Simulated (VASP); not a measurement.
A run of VASP 6.6.1:

INCAR

```
ALGO = Normal ; EDIFF = 1E-6
ENCUT = 600 ; GGA = CA
GGA_COMPAT = False ; ISIF = 2
ISMEAR = -1 ; LASPH = True
LCHARG = False ; LREAL = False
LWAVE = False ; NBANDS = 15
NELM = 120 ; PREC = Accurate
SIGMA = 0.05
```

The input KPOINTS:

```
k-points
0
Gamma
  9 9 5
```

Contents of POSCAR:

```
Os
1.0
    2.6755516659      0.0000000000      0.0000000000
   -1.3377758329      2.3170957118      0.0000000000
    0.0000000000      0.0000000000      4.2403533115
Os
2
Direct
    0.3333333333      0.6666666667      0.2500000000
    0.6666666667      0.3333333333      0.7500000000
```

Potentials or basis: VASP PAW LDA potentials, release 64 (Os).

Launch:

```bash
$ cat potpaw_LDA.64/Os/POTCAR > POTCAR
$ mpirun -np 1 vasp_std > vasp.out
```

Hardware: 1 thread of Intel Xeon 8259CL, with other jobs on the host.

Question: How long does it take, and how much memory?

Answer: It took 19 s on 1 thread of Intel Xeon 8259CL (shared host), peak memory 0.15 GiB. Counts: scf iterations 12, k points 36.
